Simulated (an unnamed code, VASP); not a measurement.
## Two plane-wave programs on Ti

INCAR

```
PREC     = Accurate       # precision mode
ENCUT    = 550            # plane-wave cutoff, eV
EDIFF    = 1E-7           # SCF threshold, eV
ISMEAR   = 0              # smearing method
SIGMA    = 0.1            # smearing width, eV
LREAL    = False          # projectors in reciprocal space
LASPH    = True           # aspherical terms in the spheres
NELM     = 300            # most SCF steps
ALGO     = All            # electronic algorithm
ISIF     = 3              # what is computed and relaxed
LWAVE    = False          # write WAVECAR
LCHARG   = False          # write CHGCAR
GGA      = PE             # functional
IBRION   = 2              # ionic algorithm
NSW      = 90             # ionic steps
EDIFFG   = -0.04          # ionic threshold
GGA_COMPAT= False        
NELMIN   = 4            
ISEARCH  = 1            
KPAR     = 4
```

Contents of KPOINTS:

```
Automatic mesh
0
Gamma
  4 4 4
```

The input POSCAR:

```
Ti
1.0
    4.1091489800      0.0000000000      0.0000000000
    0.0000000000      4.1091489800      0.0000000000
    0.0000000000      0.0000000000      4.1091489800
Ti
4
Direct
    0.0299999900      0.0299999900      0.0299999900
    0.4700000100      0.9700000100      0.5299999900
    0.5299999900      0.4700000100      0.9700000100
    0.9700000100      0.5299999900      0.4700000100
```

Input for the unnamed code:

```yaml
crystal:
  lattice:
    - [4.10914898, 0.0, 0.0]
    - [0.0, 4.10914898, 0.0]
    - [0.0, 0.0, 4.10914898]
  atoms:
    - { symbol: Ti, position: [0.02999999, 0.02999999, 0.02999999] }
    - { symbol: Ti, position: [0.47000001, 0.97000001, 0.52999999] }
    - { symbol: Ti, position: [0.52999999, 0.47000001, 0.97000001] }
    - { symbol: Ti, position: [0.97000001, 0.52999999, 0.47000001] }
basis:
  ecutwfc: 420
kpoints:
  mp_grid: { grid: [4, 4, 4] }
hamiltonian:
  xc: pbe
scf:
  occupations: { method: gaussian, width: 0.1 }
  lower_state_search: "off"
output:
  forces: true
  stress: true
  eigenvalues: true
relax:
  adjacent_minimum: "off"
  f_tol: 0.04
  max_steps: 70
  cell: { stress_tol: 0.4 }
```

Alike in both runs: task relaxation of cell and atoms; functional PBE; k mesh 4 × 4 × 4; occupations gaussian, width 0.1 eV; no spin polarisation.

|  | VASP | unnamed code |
| --- | --- | --- |
| version | VASP 6.6.1 | unnamed code |
| potentials or method | VASP PAW PBE potentials, release 64 (Ti_sv) | scalar-relativistic, plane waves, PAW |
| plane-wave cutoff (eV) | 550 | 420 |
| valence electrons in the cell | 48 | 48 |

```csv
,VASP,unnamed code,unnamed code less VASP
"gap on the k mesh at the Fermi level, each at its own relaxed structure (eV)",none,none,-
relaxed volume (Å³/atom),17.33,17.39,+0.059
relaxed length of the cell vector where the two differ most in proportion (Å),4.108,4.113,+0.0047
```

A gap of «none» marks a metal or a gap that the smearing closes.

The k mesh is coarse, so the values compare programs but aren't converged.

Cost of the runs:

- unnamed code: 11 s of wall time on 1 thread of an Arm Neoverse V2, started by `dft run input.yaml --threads 1 --pin off --max-ram 2560MiB --backend cpu --events-out ev --progress --plain --runs-dir out`.

Each time is that of a single run on a shared host, so it is rough. The unnamed code's time covers its whole relaxation, of 5 steps. The unnamed code was a development build.
